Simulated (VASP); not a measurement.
# Si5PdW (Pmmm) in VASP: further runs

Runs on Si5PdW. Level: PBE. Tasks: single point.

All numbers are computed with VASP 6.6.1; they aren't measurements. Logs are shortened: lines on timing, memory, paths and dates and some standing lists are left out, and cuts for length are marked.

**1. The cell of the first run**

It takes space group Pmmm (No. 47, orthorhombic). The conventional cell has a = 3.370 Å, b = 4.251 Å, c = 7.252 Å, α = 90.00°, β = 90.00°, γ = 90.00°. Si (site symmetry mm2) has 6 Si at 2.45 to 2.73 Å and 2 Pd at 2.50 Å and 2 W at 2.77 Å within 3.2 Å. Within 3.5 Å of Si (site symmetry mm2) lie 2 Pd at 2.63 Å and 2 W at 2.68 Å and 9 Si at 2.73 to 3.37 Å. Si (site symmetry mmm) has 8 Si at 2.45 to 2.97 Å and 4 W at 2.71 Å within 3.2 Å. Pd (site symmetry mmm) has 8 Si at 2.50 to 2.63 Å and 2 Pd at 3.37 Å within 3.4 Å. W (site symmetry mmm) has 12 Si at 2.68 to 2.77 Å and 2 W at 3.37 Å within 3.5 Å.

**2. Single point, PBE**

File INCAR:

```
SYSTEM = Si5PdW
  PREC = Accurate
  ENCUT = 520
  EDIFF = 1E-6
  ISMEAR = 0
  SIGMA = 0.1
  LREAL = .False.
  LASPH = .True.
  NELM = 60
  ALGO = Normal
  ISIF = 2
  LWAVE = .False.
  LCHARG = .False.
  GGA = PE
  NBANDS = 31
```

File KPOINTS:

```
Automatic mesh
0
Gamma
  10 8 4
  0 0 0
```

File POSCAR:

```
Si5PdW
1.0
    3.3698400427      0.0000000000      0.0000000000
    0.0000000000      4.2508329717      0.0000000000
    0.0000000000      0.0000000000      7.2520624188
Si Pd W
5 1 1
Direct
    0.0000000000      0.5000000000      0.2452436679
    0.0000000000      0.5000000000      0.7547563321
    0.5000000000      0.0000000000      0.2865810367
    0.5000000000      0.0000000000      0.7134189633
    0.5000000000      0.5000000000      0.0000000000
    0.5000000000      0.5000000000      0.5000000000
    0.0000000000      0.0000000000      0.0000000000
```

Potentials or basis: VASP PAW PBE potentials, release 64 (Si, Pd, W_sv).

Started as:

```sh
> cat potpaw_PBE.64/Si/POTCAR potpaw_PBE.64/Pd/POTCAR potpaw_PBE.64/W_sv/POTCAR > POTCAR
> mpirun -np 1 vasp_std > vasp.out
```

OUTCAR:

```text
SYSTEM = Si5PdW
   PREC = Accurate
   ENCUT = 520
   EDIFF = 1E-6
   ISMEAR = 0
   LREAL = .False.
   LASPH = .True.
   NELM = 60
   ISIF = 2
   GGA = PE

 ion  position               nearest neighbor table
   1  0.000  0.500  0.245-   5 2.45   5 2.45   6 2.50   6 2.50   3 2.73   3 2.73   3 2.73   3 2.73
                             7 2.77   7 2.77
   2  0.000  0.500  0.755-   5 2.45   5 2.45   6 2.50   6 2.50   4 2.73   4 2.73   4 2.73   4 2.73
                             7 2.77   7 2.77
   3  0.500  0.000  0.287-   6 2.63   6 2.63   7 2.68   7 2.68   1 2.73   1 2.73   1 2.73   1 2.73
                             5 2.97   5 2.97   4 3.10
   4  0.500  0.000  0.713-   6 2.63   6 2.63   7 2.68   7 2.68   2 2.73   2 2.73   2 2.73   2 2.73
                             5 2.97   5 2.97   3 3.10
   5  0.500  0.500  0.000-   1 2.45   2 2.45   1 2.45   2 2.45   7 2.71   7 2.71   7 2.71   7 2.71
                             3 2.97   3 2.97   4 2.97   4 2.97
   6  0.500  0.500  0.500-   1 2.50   2 2.50   1 2.50   2 2.50   3 2.63   4 2.63   3 2.63   4 2.63

   7  0.000  0.000  0.000-   3 2.68   4 2.68   3 2.68   4 2.68   5 2.71   5 2.71   5 2.71   5 2.71
                             1 2.77   1 2.77   2 2.77   2 2.77

  LATTYP: Found a simple orthorhombic cell.
 ALAT       =     3.3698400427
 B/A-ratio  =     1.2614346431
 C/A-ratio  =     2.1520494525

  Lattice vectors:

 A1 = (   3.3698400427,   0.0000000000,   0.0000000000)
 A2 = (   0.0000000000,   4.2508329717,   0.0000000000)
 A3 = (   0.0000000000,   0.0000000000,   7.2520624188)

Analysis of symmetry for initial positions (statically):
=====================================================================
 Subroutine PRICEL returns:
 Original cell was already a primitive cell.

 Routine SETGRP: Setting up the symmetry group for a
 simple orthorhombic supercell.

 Subroutine GETGRP returns: Found  8 space group operations
 (whereof  8 operations were pure point group operations)
 out of a pool of  8 trial point group operations.

The static configuration has the point symmetry D_2h.

Analysis of symmetry for dynamics (positions and initial velocities):
=====================================================================
 Subroutine PRICEL returns:
 Original cell was already a primitive cell.

 Routine SETGRP: Setting up the symmetry group for a
 simple orthorhombic supercell.

 Subroutine GETGRP returns: Found  8 space group operations
 (whereof  8 operations were pure point group operations)
 out of a pool of  8 trial point group operations.

[... 116 lines left out ...]
   ISIF   =      2    stress and relaxation
   ISYM   =      2    0-nonsym 1-usesym 2-fastsym
   POTIM  = 0.5000    time-step for ionic-motion
   TEBEG  =    0.0;   TEEND  =   0.0 temperature during run
   PSTRESS=    0.0 pullay stress
   NELECT =      44.0000    total number of electrons
   NUPDOWN=      -1.0000    fix difference up-down
   EMIN   =  10.00;   EMAX   =-10.00  energy-range for DOS
   EFERMI =   0.00;   METHOD = LEGACY
   ISMEAR =     0;   SIGMA  =   0.10  broadening in eV -4-tet -1-fermi 0-gaus
   EFERMI_NEDOS =   21; number of points for ismear=-14 and -15
   IALGO  =     38    algorithm
   IMIX   =      4    mixing-type and parameters
     AMIX     =   0.40;   BMIX     =  1.00
     AMIX_MAG =   1.60;   BMIX_MAG =  1.00
  volume/ion in A,a.u.               =      14.84       100.15
  Fermi-wavevector in a.u.,A,eV,Ry     =   1.229450  2.323323 20.565840  1.511547
  Thomas-Fermi vector in A             =   2.364336
   LORBIT       =      0    0 simple, 1 ext, 2 COOP (PROOUT), +10 PAW based schemes
   GGA     = PE    functional components
   LHFCALC =     F    Hartree Fock is set to
   AEXX    =    0.0000 exact exchange contribution
   IVDW    =     0    specifies the selected vdW correction
   LEPSILON=     F    determine dielectric tensor
   LRPA    =     F    only Hartree local field effects (RPA)
 non-spin polarized calculation
 Gauss-broadening in eV      SIGMA  =   0.10
  energy-cutoff  :      520.00
  volume of cell :      103.88
 maximum number of plane-waves:      2820
 NGX is ok and might be reduce to    28

 number of electron      43.9999991 magnetization

 Free energy of the ion-electron system (eV)
  ---------------------------------------------------
  ext. energy  EPLUGINS =         0.00000000
  ---------------------------------------------------
  free energy    TOTEN  =       -45.11065429 eV

  energy without entropy =      -45.09372513  energy(sigma->0) =      -45.10218971

 E-fermi :  10.4091     XC(G=0): -11.7037

 val. band max:       10.3942655256   @ k =   0.5000   0.5000   0.5000
 cond. band min:      10.4167655267   @ k =   0.1000   0.2500   0.2500
 fundamental gap:      0.0225000012
 Fermi energy:        10.4090520757

 k-point     1 :       0.0000    0.0000    0.0000
  band No.  band energies     occupation
      1     -63.8436      2.00000
      2     -28.1013      2.00000
      3     -28.0742      2.00000
      4     -28.0411      2.00000
      5      -3.4070      2.00000
      6      -1.0089      2.00000
[... 805 lines left out ...]
     30      14.4760      0.00000
     31      15.8973      0.00000

 [... further k-points ...]

------------------------ aborting loop because EDIFF is reached ----------------------------------------

  FORCE on cell =-STRESS in cart. coord.  units (eV):
  Direction    XX          YY          ZZ          XY          YZ          ZX
  --------------------------------------------------------------------------------------
  -------------------------------------------------------------------------------------
  Total        0.0264086     -0.0245237     -0.0048120      0.0000000      0.0000000      0.0000000
  in kB        0.4072961     -0.3782261     -0.0742150      0.0000000      0.0000000      0.0000000
  external PRESSURE =      -0.0150483 kB  Pullay stress =       0.0000000 kB

 VOLUME and BASIS-vectors are now :
 -----------------------------------------------------------------------------
  energy-cutoff  :      520.00
  volume of cell :      103.88
      direct lattice vectors                 reciprocal lattice vectors
     3.369840043  0.000000000  0.000000000     0.296749990  0.000000000  0.000000000
     0.000000000  4.250832972  0.000000000     0.000000000  0.235248011  0.000000000
     0.000000000  0.000000000  7.252062419     0.000000000  0.000000000  0.137891808

 POSITION                                       TOTAL-FORCE (eV/Angst)
 -----------------------------------------------------------------------------------
      0.00000      2.12542      1.77852        -0.000000     -0.000000     -0.005356
      0.00000      2.12542      5.47354        -0.000000     -0.000000      0.005356
      1.68492      0.00000      2.07830         0.000000     -0.000000      0.001334
      1.68492      0.00000      5.17376        -0.000000      0.000000     -0.001334
      1.68492      2.12542      0.00000        -0.000000     -0.000000      0.000000
      1.68492      2.12542      3.62603        -0.000000     -0.000000      0.000000
      0.00000      0.00000      0.00000        -0.000000     -0.000000      0.000000
 -----------------------------------------------------------------------------------
    total drift:                               -0.000000      0.000000      0.000000

  FREE ENERGIE OF THE ION-ELECTRON SYSTEM (eV)
  ---------------------------------------------------
  free  energy   TOTEN  =       -45.1106542931 eV

  energy  without entropy=      -45.0937251311  energy(sigma->0) =      -45.10218971
```

stdout:

```text
POSCAR found type information on POSCAR SiPdW
 POSCAR found :  3 types and       7 ions
 scaLAPACK will be used
 LDA part: xc-table for (Slater+PW92), standard interpolation
 POSCAR, INCAR and KPOINTS ok, starting setup
 FFT: planning ... GRIDC
 FFT: planning ... GRID_SOFT
 FFT: planning ... GRID
 WAVECAR not read
 entering main loop
```

It took 1.9 min on 1 thread of Intel Xeon 6975P-C (Granite Rapids), shared host; peak memory 0.4 GiB.

Results:

| Quantity | Value |
| --- | --- |
| Free energy | -45.1107 eV |
| Pressure | 0.0 GPa |
| Largest force | 0.005 eV/Å |
| Band gap on the k mesh | zero (bands 22 and 23 overlap by 2.32 eV) |

Forces in eV/Å, atoms in the order of the input:
```
Si   0.000  0.000 -0.005
Si   0.000  0.000  0.005
Si   0.000  0.000  0.001
Si   0.000  0.000 -0.001
Si   0.000  0.000  0.000
Pd   0.000  0.000  0.000
W    0.000  0.000  0.000
```

Caveat: spin-orbit coupling is left out, which moves the levels of the heavy elements.

**3. Single point, PBE (15.29 Å³/atom)**

This run uses another cell than the first one, of 15.29 Å³/atom.

File INCAR:

```
PREC = Accurate ; ENCUT = 520
EDIFF = 1E-6 ; ISMEAR = 0
SIGMA = 0.1 ; LREAL = F
LASPH = T ; NELM = 100
ALGO = Normal ; ISIF = 2
LWAVE = F ; LCHARG = F
GGA = PE ; NBANDS = 31
```

File KPOINTS:

```
Automatic mesh
0
Gamma
  10 8 4
```

File POSCAR:

```
Si5PdW
1.0
    3.4020779490      0.0000000000      0.0000000000
    0.0000000000      4.2933859668      0.0000000000
    0.0000000000      0.0000000000      7.3255104592
Si Pd W
5 1 1
Direct
    0.0000000000      0.5000000000      0.2451361414
    0.0000000000      0.5000000000      0.7548638586
    0.5000000000      0.0000000000      0.2847077510
    0.5000000000      0.0000000000      0.7152922490
    0.5000000000      0.5000000000      0.0000000000
    0.5000000000      0.5000000000      0.5000000000
    0.0000000000      0.0000000000      0.0000000000
```

Potentials or basis: VASP PAW PBE potentials, release 64 (Si, Pd, W_sv).

Started as:

```sh
> cat potpaw_PBE.64/Si/POTCAR potpaw_PBE.64/Pd/POTCAR potpaw_PBE.64/W_sv/POTCAR > POTCAR
> mpirun -np 1 vasp_std > vasp.out
```

OUTCAR:

```text
PREC = Accurate
   ENCUT = 520
   EDIFF = 1E-6
   ISMEAR = 0
   LREAL = F
   LASPH = T
   NELM = 100
   ISIF = 2
   GGA = PE

 ion  position               nearest neighbor table
   1  0.000  0.500  0.245-   5 2.47   5 2.47   6 2.53   6 2.53   3 2.75   3 2.75   3 2.75   3 2.75
                             7 2.80   7 2.80
   2  0.000  0.500  0.755-   5 2.47   5 2.47   6 2.53   6 2.53   4 2.75   4 2.75   4 2.75   4 2.75
                             7 2.80   7 2.80
   3  0.500  0.000  0.285-   6 2.66   6 2.66   7 2.69   7 2.69   1 2.75   1 2.75   1 2.75   1 2.75
                             5 2.99   5 2.99
   4  0.500  0.000  0.715-   6 2.66   6 2.66   7 2.69   7 2.69   2 2.75   2 2.75   2 2.75   2 2.75
                             5 2.99   5 2.99
   5  0.500  0.500  0.000-   1 2.47   2 2.47   1 2.47   2 2.47   7 2.74   7 2.74   7 2.74   7 2.74
                             3 2.99   3 2.99   4 2.99   4 2.99
   6  0.500  0.500  0.500-   1 2.53   2 2.53   1 2.53   2 2.53   3 2.66   4 2.66   3 2.66   4 2.66

   7  0.000  0.000  0.000-   3 2.69   4 2.69   3 2.69   4 2.69   5 2.74   5 2.74   5 2.74   5 2.74
                             1 2.80   1 2.80   2 2.80   2 2.80

  LATTYP: Found a simple orthorhombic cell.
 ALAT       =     3.4020779490
 B/A-ratio  =     1.2619892992
 C/A-ratio  =     2.1532459188

  Lattice vectors:

 A1 = (   3.4020779490,   0.0000000000,   0.0000000000)
 A2 = (   0.0000000000,   4.2933859668,   0.0000000000)
 A3 = (   0.0000000000,   0.0000000000,   7.3255104592)

Analysis of symmetry for initial positions (statically):
=====================================================================
 Subroutine PRICEL returns:
 Original cell was already a primitive cell.

 Routine SETGRP: Setting up the symmetry group for a
 simple orthorhombic supercell.

 Subroutine GETGRP returns: Found  8 space group operations
 (whereof  8 operations were pure point group operations)
 out of a pool of  8 trial point group operations.

The static configuration has the point symmetry D_2h.

Analysis of symmetry for dynamics (positions and initial velocities):
=====================================================================
[... 147 lines left out ...]
   AEXX    =    0.0000 exact exchange contribution
   IVDW    =     0    specifies the selected vdW correction
   LEPSILON=     F    determine dielectric tensor
   LRPA    =     F    only Hartree local field effects (RPA)
 non-spin polarized calculation
 Gauss-broadening in eV      SIGMA  =   0.10
  energy-cutoff  :      520.00
  volume of cell :      107.00
 maximum number of plane-waves:      2908
 NGX is ok and might be reduce to    28

 number of electron      43.9999997 magnetization

 Free energy of the ion-electron system (eV)
  ---------------------------------------------------
  ext. energy  EPLUGINS =         0.00000000
  ---------------------------------------------------
  free energy    TOTEN  =       -45.07135207 eV

  energy without entropy =      -45.05391642  energy(sigma->0) =      -45.06263424

 E-fermi :   9.9719     XC(G=0): -11.5643

 val. band max:        9.9423789310   @ k =   0.0000   0.0000   0.5000
 cond. band min:       9.9762403189   @ k =   0.5000   0.5000   0.2500
 fundamental gap:      0.0338613879
 Fermi energy:         9.9718785491

 k-point     1 :       0.0000    0.0000    0.0000
  band No.  band energies     occupation
      1     -64.3080      2.00000
      2     -28.5440      2.00000
      3     -28.5303      2.00000
      4     -28.4879      2.00000
      5      -3.5867      2.00000
      6      -1.2467      2.00000
[... 805 lines left out ...]
     30      14.0188      0.00000
     31      15.3475      0.00000

 [... further k-points ...]

------------------------ aborting loop because EDIFF is reached ----------------------------------------

  FORCE on cell =-STRESS in cart. coord.  units (eV):
  Direction    XX          YY          ZZ          XY          YZ          ZX
  --------------------------------------------------------------------------------------
  -------------------------------------------------------------------------------------
  Total       -2.6465503     -2.6870882     -2.6398267     -0.0000000      0.0000000      0.0000000
  in kB      -39.6285933    -40.2355940    -39.5279152     -0.0000000      0.0000000      0.0000000
  external PRESSURE =     -39.7973675 kB  Pullay stress =       0.0000000 kB

 VOLUME and BASIS-vectors are now :
 -----------------------------------------------------------------------------
  energy-cutoff  :      520.00
  volume of cell :      107.00
      direct lattice vectors                 reciprocal lattice vectors
     3.402077949  0.000000000  0.000000000     0.293938003  0.000000000  0.000000000
     0.000000000  4.293385967  0.000000000     0.000000000  0.232916399  0.000000000
     0.000000000  0.000000000  7.325510459     0.000000000  0.000000000  0.136509258

 POSITION                                       TOTAL-FORCE (eV/Angst)
 -----------------------------------------------------------------------------------
      0.00000      2.14669      1.79575         0.000000      0.000000      0.004612
      0.00000      2.14669      5.52976         0.000000     -0.000000     -0.004612
      1.70104      0.00000      2.08563         0.000000      0.000000      0.001382
      1.70104      0.00000      5.23988         0.000000      0.000000     -0.001382
      1.70104      2.14669      0.00000         0.000000      0.000000      0.000000
      1.70104      2.14669      3.66276         0.000000      0.000000      0.000000
      0.00000      0.00000      0.00000         0.000000      0.000000      0.000000
 -----------------------------------------------------------------------------------
    total drift:                               -0.000000      0.000000      0.000000

  FREE ENERGIE OF THE ION-ELECTRON SYSTEM (eV)
  ---------------------------------------------------
  free  energy   TOTEN  =       -45.0713520659 eV

  energy  without entropy=      -45.0539164186  energy(sigma->0) =      -45.06263424
```

OSZICAR:

```text
N       E                     dE             d eps       ncg     rms          rms(c)
DAV:   1     0.254891374225E+03    0.25489E+03   -0.19935E+04  5588   0.134E+03
DAV:   2    -0.333665074555E+02   -0.28826E+03   -0.27642E+03  6116   0.320E+02
DAV:   3    -0.469013588064E+02   -0.13535E+02   -0.13057E+02  7363   0.604E+01
DAV:   4    -0.471378025557E+02   -0.23644E+00   -0.23556E+00  6688   0.792E+00
DAV:   5    -0.471424613450E+02   -0.46588E-02   -0.46575E-02  7086   0.118E+00    0.232E+01
DAV:   6    -0.457100458386E+02    0.14324E+01   -0.13772E+01  6578   0.276E+01    0.990E+00
DAV:   7    -0.452293822864E+02    0.48066E+00   -0.37996E+00  6553   0.180E+01    0.583E+00
DAV:   8    -0.451355101254E+02    0.93872E-01   -0.95449E-01  6950   0.718E+00    0.242E+00
DAV:   9    -0.450731239868E+02    0.62386E-01   -0.25973E-01  6834   0.298E+00    0.715E-01
DAV:  10    -0.450714089243E+02    0.17151E-02   -0.25570E-02  6640   0.109E+00    0.450E-01
DAV:  11    -0.450713702708E+02    0.38653E-04   -0.16800E-03  6478   0.255E-01    0.189E-01
DAV:  12    -0.450713825990E+02   -0.12328E-04   -0.41913E-04  6611   0.136E-01    0.643E-02
DAV:  13    -0.450713485379E+02    0.34061E-04   -0.16418E-04  6728   0.111E-01    0.212E-02
DAV:  14    -0.450713523804E+02   -0.38425E-05   -0.14864E-05  6563   0.237E-02    0.512E-03
DAV:  15    -0.450713520659E+02    0.31447E-06   -0.70948E-07  4278   0.512E-03
   1 F= -.45071352E+02 E0= -.45062634E+02  d E =-.174356E-01
```

Run time: 1.9 min. Hardware: 1 thread of Intel Xeon 6975P-C (Granite Rapids), shared host; peak memory 0.4 GiB.

What came out:

```
Free energy            : -45.0714 eV
Pressure               : -4.0 GPa
Largest force          : 0.005 eV/Å
Band gap on the k mesh : zero (bands 22 and 23 overlap by 2.30 eV)
```

Forces on the atoms (eV/Å):
```
Si   0.000  0.000  0.005
Si   0.000  0.000 -0.005
Si   0.000  0.000  0.001
Si   0.000  0.000 -0.001
Si   0.000  0.000  0.000
Pd   0.000  0.000  0.000
W    0.000  0.000  0.000
```

Caveat: the cell stands under tension; spin-orbit coupling is left out, which moves the levels of the heavy elements.

(Part 1 of 2 ends here.)

The gap in the log of VASP goes by the Fermi energy; the results here count the filled bands.